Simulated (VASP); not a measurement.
Write the native input for VASP 6.6.1 that does the following.

- Task: single point
- Functional: PBE
- Potentials or basis: VASP PAW PBE potentials, release 64 (Cd, Sb, O)
- Cutoff: 600 eV
- k mesh: 2 × 2 × 2
- Occupations: gaussian, width 0.15 eV
- Spin: no spin polarisation
- Dipole correction: no
- Further INCAR settings: ALGO = Normal; EDIFF = 1e-06; NBANDS = 59

The structure of CdSb2O4 lies in POSCAR:

```
CdSb2O4
1.0
    0.0000000000      4.8676076842      4.8676076842
    4.8676076842      0.0000000000      4.8676076842
    4.8676076842      4.8676076842      0.0000000000
Cd Sb O
2 4 8
Direct
    0.7500000000      0.7500000000      0.7500000000
    0.5000000000      0.5000000000      0.5000000000
    0.6250000000      0.1250000000      0.1250000000
    0.1250000000      0.1250000000      0.6250000000
    0.1250000000      0.6250000000      0.1250000000
    0.1250000000      0.1250000000      0.1250000000
    0.8834051028      0.8834051028      0.8834051028
    0.8834051028      0.3497846915      0.8834051028
    0.3497846915      0.8834051028      0.8834051028
    0.8834051028      0.8834051028      0.3497846915
    0.9002153085      0.3665948972      0.3665948972
    0.3665948972      0.9002153085      0.3665948972
    0.3665948972      0.3665948972      0.3665948972
    0.3665948972      0.3665948972      0.9002153085
```

One way to write it, as run:

INCAR

```
PREC = Accurate
ENCUT = 600
EDIFF = 1E-6
ISMEAR = 0
SIGMA = 0.15
LREAL = F
LASPH = T
NELM = 120
ALGO = Normal
ISIF = 2
LWAVE = F
LCHARG = T
GGA = PE
LELF = T
LVHAR = T
NBANDS = 59
GGA_COMPAT = F
```

KPOINTS

```
Automatic mesh
0
Gamma
  2 2 2
```

Potentials or basis: VASP PAW PBE potentials, release 64 (Cd, Sb, O).

The run is started by

```bash
$ cat potpaw_PBE.64/Cd/POTCAR potpaw_PBE.64/Sb/POTCAR potpaw_PBE.64/O/POTCAR > POTCAR
$ mpirun -np 1 vasp_std > vasp.out
```

Results of the run:

* Pressure: -0.1 GPa
* Largest force: 0.161 eV/Å
* Band gap on the k mesh: 0.62 eV (least direct gap 0.91 eV)

Caveat: the k points lie up to 0.56 Å⁻¹ apart; semilocal functionals underestimate gaps, and a narrow one can read as zero; spin-orbit coupling is left out, which moves the levels of the heavy elements.

Wall time 2.8 min on 1 thread of Intel Xeon 8481C, with other jobs on the host, peak memory 0.42 GiB.
